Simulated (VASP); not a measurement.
# In3PN2 in VASP: a series of runs, part 2 of 2

VASP 6.6.1. The steps go on from the part before.

## Step 3: Single point, PBE

This run uses another cell than the first one, of 17.22 Å³/atom.

Input file INCAR:

```
SYSTEM = In3PN2
  PREC = Accurate
  ENCUT = 600
  EDIFF = 1E-6
  ISMEAR = 0
  SIGMA = 0.15
  LREAL = .FALSE.
  LASPH = .TRUE.
  NELM = 120
  ALGO = Normal
  ISIF = 2
  LWAVE = .FALSE.
  LCHARG = .TRUE.
  GGA = PE
  LELF = .TRUE.
  LVHAR = .TRUE.
  NBANDS = 36
  GGA_COMPAT = .FALSE.
```

Input file KPOINTS:

```
regular mesh
0
G
  2 2 4
  0 0 0
```

Input file POSCAR:

```
In3PN2
1.0
    6.1942123604      0.0000000000      0.0000000000
   -3.0971061802      5.3643452605      0.0000000000
    0.0000000000      0.0000000000      3.1102269061
In P N
3 1 2
Direct
    0.0000000000      0.5000000000      0.5000000000
    0.5000000000      0.0000000000      0.5000000000
    0.5000000000      0.5000000000      0.5000000000
    0.0000000000      0.0000000000      0.0000000000
    0.6666666667      0.3333333333      0.0000000000
    0.3333333333      0.6666666667      0.0000000000
```

Potentials or basis: VASP PAW PBE potentials, release 64 (In_d, P, N).

On the command line:

```bash
cat potpaw_PBE.64/In_d/POTCAR potpaw_PBE.64/P/POTCAR potpaw_PBE.64/N/POTCAR > POTCAR
mpirun -np 1 vasp_std > vasp.out
```

OUTCAR:

```text
SYSTEM = In3PN2
   PREC = Accurate
   ENCUT = 600
   EDIFF = 1E-6
   ISMEAR = 0
   LREAL = .FALSE.
   LASPH = .TRUE.
   NELM = 120
   ISIF = 2
   GGA = PE

 ion  position               nearest neighbor table
   1  0.000  0.500  0.500-   5 2.37   6 2.37   5 2.37   6 2.37   2 3.10   2 3.10   3 3.10   3 3.10
                             4 3.47   4 3.47   4 3.47   4 3.47
   2  0.500  0.000  0.500-   5 2.37   6 2.37   5 2.37   6 2.37   1 3.10   3 3.10   3 3.10   1 3.10
                             4 3.47   4 3.47   4 3.47   4 3.47
   3  0.500  0.500  0.500-   5 2.37   6 2.37   5 2.37   6 2.37   2 3.10   2 3.10   1 3.10   1 3.10
[... 426 lines left out ...]
  -------------------------------------------------------------------------------------
  Total       -0.0825194     -0.0825194     -0.1719992      0.0000000      0.0000000     -0.0000000
  in kB       -1.2792977     -1.2792977     -2.6665033      0.0000000      0.0000000     -0.0000000
  external PRESSURE =      -1.7416995 kB  Pullay stress =       0.0000000 kB

 VOLUME and BASIS-vectors are now :
 -----------------------------------------------------------------------------
  energy-cutoff  :      600.00
  volume of cell :      103.35
      direct lattice vectors                 reciprocal lattice vectors
     6.194212360  0.000000000  0.000000000     0.161441026  0.093208020  0.000000000
    -3.097106180  5.364345261  0.000000000     0.000000000  0.186416040  0.000000000
     0.000000000  0.000000000  3.110226906     0.000000000  0.000000000  0.321519950

 POSITION                                       TOTAL-FORCE (eV/Angst)
 -----------------------------------------------------------------------------------
     -1.54855      2.68217      1.55511         0.000000      0.000000      0.000000
      3.09711      0.00000      1.55511         0.000000      0.000000      0.000000
      1.54855      2.68217      1.55511         0.000000      0.000000      0.000000
      0.00000      0.00000      0.00000         0.000000      0.000000      0.000000
      3.09711      1.78812      0.00000        -0.000000      0.000000     -0.000000
     -0.00000      3.57623      0.00000         0.000000      0.000000      0.000000
 -----------------------------------------------------------------------------------
    total drift:                               -0.000000     -0.000000      0.000000

  FREE ENERGIE OF THE ION-ELECTRON SYSTEM (eV)
  ---------------------------------------------------
  free  energy   TOTEN  =       -25.2951271781 eV

  energy  without entropy=      -25.2886674323  energy(sigma->0) =      -25.29189731
```

It took 49 s on 1 thread of Intel Xeon 8481C, shared host; peak memory 0.25 GiB.

Results:

```
Free energy            : -25.2951 eV
Pressure               : -0.2 GPa
Band gap on the k mesh : 0.41 eV
```

Caveat: the k points lie up to 0.59 Å⁻¹ apart; semilocal functionals underestimate gaps, and a narrow one can read as zero; spin-orbit coupling is left out, which moves the levels of the heavy elements.

## Step 4: Single point, PBE

This run uses another cell than the first one, of 16.75 Å³/atom.

Input file INCAR:

```
SYSTEM = In3PN2
ALGO = Normal
EDIFF = 1E-6
ENCUT = 600
GGA = PE
GGA_COMPAT = .False.
ISIF = 2
ISMEAR = 0
LASPH = .True.
LCHARG = .True.
LELF = .True.
LREAL = .False.
LVHAR = .True.
LWAVE = .False.
NBANDS = 36
NELM = 120
PREC = Accurate
SIGMA = 0.15
```

Input file KPOINTS:

```
k-points
0
Gamma
  2 2 3
  0 0 0
```

Input file POSCAR:

```
In3PN2
1.0
    6.2134510120     -0.0000000030      0.0000000000
   -3.1067255034      5.3810064230      0.0000000000
    0.0000000000      0.0000000000      3.0051895766
In P N
3 1 2
Direct
    0.0000000000      0.5000000000      0.0000000000
    0.5000000000      0.5000000000      0.0000000000
    0.5000000000      0.0000000000      0.0000000000
    0.0000000000      0.0000000000      0.5000000000
    0.6666666667      0.3333333333      0.5000000000
    0.3333333333      0.6666666667      0.5000000000
```

On the command line:

```bash
cat potpaw_PBE.64/In_d/POTCAR potpaw_PBE.64/P/POTCAR potpaw_PBE.64/N/POTCAR > POTCAR
mpirun -np 1 vasp_std > vasp.out
```

It took 25 s on 1 thread of Intel Xeon 8481C, shared host; peak memory 0.24 GiB.

It converged, with:

```yaml
Free_energy: -25.3083 eV
Pressure: 0.1 GPa
Band_gap_on_the_k_mesh: 0.97 eV (least direct gap 1.25 eV)
```

Levels at points of the mesh, in eV from the valence-band top:
```csv
k point,band 24,band 25,band 26,band 27,band 28,band 29,band 30,band 31
"(0.00, 0.00, 0.00)",-1.89,-1.27,-1.27,-0.42,3.49,3.49,3.87,4.00
"(0.50, 0.00, 0.00)",-1.45,-1.42,-0.93,0.00,1.70,2.63,3.19,3.19
```

Caveat: the k points lie up to 0.70 Å⁻¹ apart; spin-orbit coupling is left out, which moves the levels of the heavy elements. A k mesh can miss the band edges.

## Step 5: Relaxation of cell and atoms, PBE

This run uses another cell than the first one, of 18.67 Å³/atom.

Input file INCAR:

```
SYSTEM = In3PN2
  PREC = Accurate
  ENCUT = 600
  EDIFF = 1E-7
  ISMEAR = 0
  SIGMA = 0.15
  LREAL = .False.
  LASPH = .True.
  NELM = 120
  ALGO = Normal
  ISIF = 3
  LWAVE = .False.
  LCHARG = .False.
  GGA = PE
  IBRION = 2
  NSW = 36
  EDIFFG = -0.08
  GGA_COMPAT = .False.
  NELMIN = 4
```

Input file KPOINTS:

```
Automatic mesh
0
Gamma
  2 2 4
  0 0 0
```

Input file POSCAR:

```
In3PN2
1.0
    6.1752265800      0.0000000000      0.0000000000
   -3.0876132900      5.3479030900      0.0000000000
    0.0000000000      0.0000000000      3.3913992400
In P N
3 1 2
Direct
    0.0000000000      0.5000000000      0.5000000000
    0.5000000000      0.0000000000      0.5000000000
    0.5000000000      0.5000000000      0.5000000000
    0.0000000000      0.0000000000      0.0000000000
    0.6666666700      0.3333333300      0.0000000000
    0.3333333300      0.6666666700      0.0000000000
```

Potentials or basis: VASP PAW PBE potentials, release 64 (In_d, P, N).

On the command line:

```bash
cat potpaw_PBE.64/In_d/POTCAR potpaw_PBE.64/P/POTCAR potpaw_PBE.64/N/POTCAR > POTCAR
mpirun -np 1 vasp_std > vasp.out
```

OUTCAR:

```text
SYSTEM = In3PN2
   PREC = Accurate
   ENCUT = 600
   EDIFF = 1E-7
   ISMEAR = 0
   LREAL = .False.
   LASPH = .True.
   NELM = 120
   ISIF = 3
   GGA = PE
   IBRION = 2
   NSW = 36
   EDIFFG = -0.08
   NELMIN = 4

 ion  position               nearest neighbor table
   1  0.000  0.500  0.500-   5 2.46   6 2.46   5 2.46   6 2.46   2 3.09   2 3.09   3 3.09   3 3.09

   2  0.500  0.000  0.500-   5 2.46   6 2.46   5 2.46   6 2.46   1 3.09   3 3.09   3 3.09   1 3.09

   3  0.500  0.500  0.500-   5 2.46   6 2.46   5 2.46   6 2.46   2 3.09   2 3.09   1 3.09   1 3.09

   4  0.000  0.000  0.000-
   5  0.667  0.333  0.000-   2 2.46   2 2.46   1 2.46   1 2.46   3 2.46   3 2.46
   6  0.333  0.667  0.000-   2 2.46   2 2.46   1 2.46   1 2.46   3 2.46   3 2.46

[... 181 lines left out ...]
  --------------------------------------------------------------------------------------
  -------------------------------------------------------------------------------------
  Total       -0.6613393     -0.6613393    -13.4589298      0.0000000      0.0000000      0.0000000
  in kB       -9.4606192     -9.4606192   -192.5332607      0.0000000      0.0000000      0.0000000
  external PRESSURE =     -70.4848330 kB  Pullay stress =       0.0000000 kB
[... 147 lines left out ...]
--------------------------------------- Ionic step        5  -------------------------------------------

 number of electron      54.0000006 magnetization

 Free energy of the ion-electron system (eV)
  ---------------------------------------------------
  ext. energy  EPLUGINS =         0.00000000
  ---------------------------------------------------
  free energy    TOTEN  =       -25.30022099 eV

  energy without entropy =      -25.29372588  energy(sigma->0) =      -25.29697343

 E-fermi :   7.5569     XC(G=0): -10.8353

 val. band max:        7.3385021530   @ k =   0.5000   0.0000   0.5000
 cond. band min:       7.7503298821   @ k =   0.5000   0.0000   0.5000
 fundamental gap:      0.4118277291
 Fermi energy:         7.5569030995

 k-point     1 :       0.0000    0.0000    0.0000
  band No.  band energies     occupation
      1      -8.7843      2.00000
      2      -7.4993      2.00000
      3      -7.4179      2.00000
      4      -7.4179      2.00000
      5      -7.2775      2.00000
      6      -7.2775      2.00000
[... 232 lines left out ...]
  FREE ENERGIE OF THE ION-ELECTRON SYSTEM (eV)
  ---------------------------------------------------
  free  energy   TOTEN  =       -25.3002209860 eV

  energy  without entropy=      -25.2937258831  energy(sigma->0) =      -25.29697343

 reached required accuracy - stopping structural energy minimisation
```

It took 3.2 min on 1 thread of Intel Xeon 8481C, shared host; peak memory 0.27 GiB.

Results:

```yaml
Free_energy: -25.3002 eV
Relaxed_volume: 17.24 Å³/atom
Relaxed_cell: a = 6.194 Å, b = 6.194 Å, c = 3.113 Å, α = 90.00°, β = 90.00°, γ = 120.00°
Space_group_after_relaxing_to_0.1_Å: P6/mmm (No. 191)
Energy_gained_by_relaxing: 103.3 meV/atom
Ionic_steps: 5
Pressure_after_relaxing: -0.3 GPa
Band_gap_on_the_k_mesh: 0.41 eV
```

Step by step:
```csv
step,energy change (eV),largest force (eV/Å),pressure (GPa),volume (Å³)
1,0.0000,0.0000,-7.05,112.00
2,-0.5320,0.0000,4.96,98.82
3,-0.6139,0.0000,0.98,101.97
4,-0.6137,0.0000,0.76,102.16
5,-0.6201,0.0000,-0.27,103.44
```

Final structure:
```
CELL_PARAMETERS angstrom
6.19444 0.00000 0.00000
-3.09722 5.36454 0.00000
0.00000 0.00000 3.11278
ATOMIC_POSITIONS crystal
In 0.00000 0.50000 0.50000
In 0.50000 0.00000 0.50000
In 0.50000 0.50000 0.50000
P 0.00000 0.00000 0.00000
N 0.66667 0.33333 0.00000
N 0.33333 0.66667 0.00000
```

Caveat: the k points lie up to 0.59 Å⁻¹ apart in the final cell; semilocal functionals underestimate gaps, and a narrow one can read as zero; spin-orbit coupling is left out, which moves the levels of the heavy elements. A k mesh can miss the band edges.

## Step 6: The runs side by side

| task | cell | k mesh | gap on the mesh (eV) | pressure (GPa) | relaxed volume (Å³/atom) |
| --- | --- | --- | --- | --- | --- |
| relaxation of cell and atoms | relaxed from a = 6.116, b = 6.116, c = 3.492 Å, angles 90.2, 90.2, 119.9°, 6 atoms, atomic positions A | 2 × 2 × 3 | 0.95 | -0.2 | 16.79 |
| single point | a = 6.194, b = 6.194, c = 3.110 Å, angles 90.0, 90.0, 120.0°, 6 atoms, atomic positions B | 2 × 2 × 4 | 0.41 | -0.2 | - |
| single point | a = 6.213, b = 6.213, c = 3.005 Å, angles 90.0, 90.0, 120.0°, 6 atoms, atomic positions B | 2 × 2 × 3 | 0.97 | 0.1 | - |
| relaxation of cell and atoms | relaxed from a = 6.175, b = 6.175, c = 3.391 Å, angles 90.0, 90.0, 120.0°, 6 atoms, atomic positions B | 2 × 2 × 4 | 0.41 | -0.3 | 17.24 |

Alike in all rows: level PBE; potentials or basis VASP PAW PBE potentials, release 64 (In_d, P, N); no spin polarisation; cutoff (eV) 600; smearing gaussian 0.15 eV.

Caveats: all runs use coarse meshes; spin-orbit coupling is left out, which moves the levels of the heavy elements; semilocal functionals underestimate gaps, and a narrow one can read as zero (at least some runs); the relaxation stopped at a loose force limit of 0.08 eV/Å, so its end isn't a converged minimum (at least some runs).

Absolute energies hang on the potentials; compare differences alone.
